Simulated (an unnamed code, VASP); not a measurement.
## One calculation of Re, two programs

```
CELL_PARAMETERS angstrom
2.53949 0.00000 0.00000
0.00000 2.53949 0.00000
0.00000 0.00000 2.53949
ATOMIC_POSITIONS crystal
Re 0.00000 0.00000 0.00000
```

Alike in both runs: functional LDA; k mesh 12 × 12 × 12; occupations fermi-dirac, width 0.1 eV; no spin polarisation.

The unnamed code relaxed the structure, and its values are those at the end. VASP's run is a single point on that final structure, the one shown.

```csv
,VASP,unnamed code
version,VASP 6.6.1,unnamed code
potentials or method,"VASP PAW LDA potentials, release 64 (Re), cutoff 520 eV","plane waves (420 eV) with PAW, scalar-relativistic"
valence electrons in the cell,7,15
```

|  | VASP | unnamed code | unnamed code less VASP |
| --- | --- | --- | --- |
| pressure (GPa) | 0.0 | 0.0 | -0.03 |

LDA's correlation is that of Perdew and Zunger in VASP and of Perdew and Wang (1992) in the unnamed code. VASP's potentials hold 7 valence electrons a cell and the unnamed code's 15, so a difference there can come from the potentials and not from the codes.

Spin-orbit coupling is off throughout.

How long it took:

- unnamed code: 2.7 s of wall time on 2 threads of an Arm Neoverse V1.

Each time is that of a single run on a shared host, so it is rough. The unnamed code's time covers its whole relaxation, of 5 steps. The unnamed code was a development build. These times show the scale of the cost.
